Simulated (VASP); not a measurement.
Input of a VASP 6.6.1 run:

File INCAR:

```
SYSTEM = Al15N15O
PREC = Accurate
ENCUT = 520
EDIFF = 1E-7
ISMEAR = 0
SIGMA = 0.01
LREAL = Auto
LASPH = .True.
NELM = 150
ALGO = Normal
ISIF = 2
LWAVE = .False.
LCHARG = .False.
ISPIN = 2
MAGMOM = 0 0 0 0 0 0 0 0 0 0 0 0 0 0 0 0 0.01 0.01 0.19 0.26 0 0.01 0 0.25 0 0.01 0 0.01 0 0 0
LORBIT = 11
NUPDOWN = 1.0
GGA = PE
NBANDS = 88
NELECT = 127.0
```

File KPOINTS:

```
Automatic mesh
0
Gamma
  1 1 1
  0.25 0.25 0.25
```

Contents of POSCAR:

```
Al15N15O
1.0
    6.2595139102      0.0000000601      0.0000000000
   -3.1297570100      5.4208980298      0.0000000000
    0.0000000000      0.0000000000     10.0348065900
Al O N
15 1 15
Direct
    0.3337422060      0.1669133494      0.2518338195
    0.3293952949      0.1706651958      0.7482801178
    0.1652476506      0.3346818808      0.9974653799
    0.3365446694      0.6660887901      0.2541668900
    0.1699258439      0.8320841155      0.4990664715
    0.3306306699      0.6648774629      0.7462861452
    0.1670807430      0.8345691024      1.0008723257
    0.8338379121      0.1636096663      0.2540993459
    0.6680498695      0.3299686173      0.4990580010
    0.8351604387      0.1693610195      0.7463569974
    0.6653845316      0.3330696919      1.0009310268
    0.8340170295      0.6664767841      0.2500167301
    0.6683809859      0.8312116821      0.5029795773
    0.8330364587      0.6670905897      0.7492664088
    0.6658701969      0.8341866184      0.9987928740
    0.3442140589      0.1559830007      0.4336437566
    0.1687509733      0.3313918555      0.1904093895
    0.3320436579      0.1676446188      0.9409330702
    0.1656012600      0.3344756164      0.7038160116
    0.3538559775      0.6990968757      0.4371433961
    0.1686958950      0.8327343163      0.1905490954
    0.3319087515      0.6713306110      0.9402953514
    0.1678313896      0.8365869707      0.6884123502
    0.7993930455      0.1449055214      0.4368128037
    0.6680014726      0.3321976266      0.1904900035
    0.8285085608      0.1680938394      0.9404114537
    0.6636274655      0.3322169716      0.6884561639
    0.8344402598      0.6654206615      0.4396743393
    0.6698263999      0.8301645677      0.1869978621
    0.8324623830      0.6676186887      0.9395492811
    0.6678672787      0.8319503619      0.6933158708
```

Potentials or basis: VASP PAW PBE potentials, release 64 (Al, O, N).

Run with:

```bash
$ cat potpaw_PBE.64/Al/POTCAR potpaw_PBE.64/O/POTCAR potpaw_PBE.64/N/POTCAR > POTCAR
$ mpirun -np 1 vasp_std > vasp.out
```

Problem. Estimate the largest force.

Solution. 0.292 eV/Å.

Forces in eV/Å, atoms in the order of the input:
```
Al   0.086 -0.059 -0.032
Al  -0.026  0.019  0.026
Al  -0.120  0.070 -0.122
Al   0.099 -0.061 -0.152
Al  -0.198  0.136  0.096
Al   0.097 -0.256  0.051
Al  -0.094  0.089 -0.036
Al   0.119 -0.064 -0.170
Al  -0.224  0.108  0.105
Al   0.272  0.038  0.050
Al  -0.127  0.034 -0.053
Al   0.111 -0.052 -0.005
Al   0.133 -0.104  0.238
Al   0.153 -0.092  0.015
Al  -0.147  0.077 -0.038
O    0.177 -0.112  0.002
N   -0.206  0.115  0.082
N    0.238 -0.115  0.095
N   -0.183  0.097  0.029
N    0.022 -0.151 -0.119
N   -0.165  0.061  0.048
N    0.192 -0.061  0.046
N   -0.153  0.068  0.006
N    0.159  0.103 -0.099
N   -0.149  0.078  0.054
N    0.157 -0.133  0.033
N   -0.144  0.098 -0.001
N    0.085 -0.046 -0.041
N   -0.165  0.103  0.063
N    0.175 -0.102  0.015
N   -0.174  0.116 -0.185
```

Caveat: the k points lie up to 0.58 Å⁻¹ apart; the cell carries a net charge on a neutralising background, which shifts energy and pressure; the total moment is fixed, so each spin has its own Fermi level and the state may be an excited one.

Cost: the PBE single point behind this (31 atoms in its input) took 6.8 min of wall time on one MPI rank of Intel Xeon 6975P-C (Granite Rapids). The host was shared with other jobs.
